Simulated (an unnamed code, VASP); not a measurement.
## One calculation of Sn2F, two programs

```xyz
6
Lattice="5.4940 0.0000 0.0000 0.0000 7.8679 0.0000 0.0000 0.0000 3.2519" Properties=species:S:1:pos:R:3 pbc="T T T"
Sn    2.7442    6.1820    1.6260
Sn    5.4912    5.6199    0.0000
Sn    2.7498    1.6859    1.6260
Sn    0.0028    2.2480    0.0000
F     2.7470    3.9340    1.6260
F     0.0000    0.0000    0.0000
```

Alike in both runs: functional PBE; k mesh 4 × 2 × 6; occupations gaussian, width 0.1 eV; no spin polarisation.

The unnamed code relaxed the structure, and its values are those at the end. VASP's run is a single point on that final structure, the one shown.

```csv
,VASP,unnamed code
version,VASP 6.6.1,unnamed code
potentials or method,"VASP PAW PBE potentials, release 64 (Sn_d, F)","scalar-relativistic, plane waves, PAW"
plane-wave cutoff (eV),520,420
valence electrons in the cell,70,70
```

The unnamed code gave:

| Item | Value |
| --- | --- |
| gap on the k mesh at the Fermi level (eV) | none |
| pressure (GPa) | 0.1 |
| rms of the force components (eV/Å) | 0.006 |

Q: Estimate VASP's values.

A: gap on the k mesh at the Fermi level (eV): none; pressure (GPa): 0.0; rms of the force components (eV/Å): 0.009.

A gap of «none» marks a metal or a gap that the smearing closes. With one functional, cell and mesh, what is left measures potentials, basis and numerics.

The k mesh is coarse, so the values compare programs but aren't converged.

How long it took:

|  | unnamed code | VASP |
| --- | --- | --- |
| wall time | 50 s | not given |
| run on | 1 thread | 1 core |
| processor | Intel Xeon 6975P-C (Granite Rapids) | AMD EPYC 9R45 (Zen 5) |
| launch command | `dft run input.yaml --threads 1 --pin off --max-ram 2560MiB --backend cpu --events-out ev --progress --plain --runs-dir out` | `mpirun -np 1 vasp_std > vasp.out` |

Each run was timed once on a host shared with other jobs, which can slow it. The unnamed code's time covers its whole relaxation, of 11 steps. The unnamed code was a development build. These times show the scale of the cost.
